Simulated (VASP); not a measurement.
Here is a VASP 6.6.1 calculation.

Contents of INCAR:

```
SYSTEM = Ta
PREC     = Accurate       ! precision mode
ENCUT    = 520            ! plane-wave cutoff, eV
EDIFF    = 1E-6           ! SCF threshold, eV
ISMEAR   = 0              ! smearing method
SIGMA    = 0.15           ! smearing width, eV
LREAL    = .FALSE.        ! projectors in reciprocal space
LASPH    = .TRUE.         ! aspherical terms in the spheres
NELM     = 100            ! most SCF steps
ALGO     = Fast           ! electronic algorithm
ISIF     = 2              ! what is computed and relaxed
LWAVE    = .FALSE.        ! write WAVECAR
LCHARG   = .FALSE.        ! write CHGCAR
GGA      = PE             ! functional
NBANDS   = 12             ! bands
```

The input KPOINTS:

```
Automatic mesh
0
G
  26 26 26
  0 0 0
```

Contents of POSCAR:

```
Ta
1.0
   -1.6593948201      1.6593948201      1.6593948201
    1.6593948201     -1.6593948201      1.6593948201
    1.6593948201      1.6593948201     -1.6593948201
Ta
1
Direct
    0.0000000000      0.0000000000      0.0000000000
```

Potentials or basis: VASP PAW PBE potentials, release 64 (Ta_pv).

Run with:

```sh
$ cat potpaw_PBE.64/Ta_pv/POTCAR > POTCAR
$ mpirun -np 1 vasp_std > vasp.out
```

Task: Predict the band gap on the k mesh.

Result: Zero (an odd number of electrons rules out a gap without spin polarisation).

Task: What does it give for the pressure?

Result: 0.3 GPa.

Caveat: spin-orbit coupling is left out, which moves the levels of the heavy elements.

Time and hardware: the PBE single point behind this took 3 min (wall time) on one MPI rank of virtual AMD Turin. The host was shared, so the time is rough.
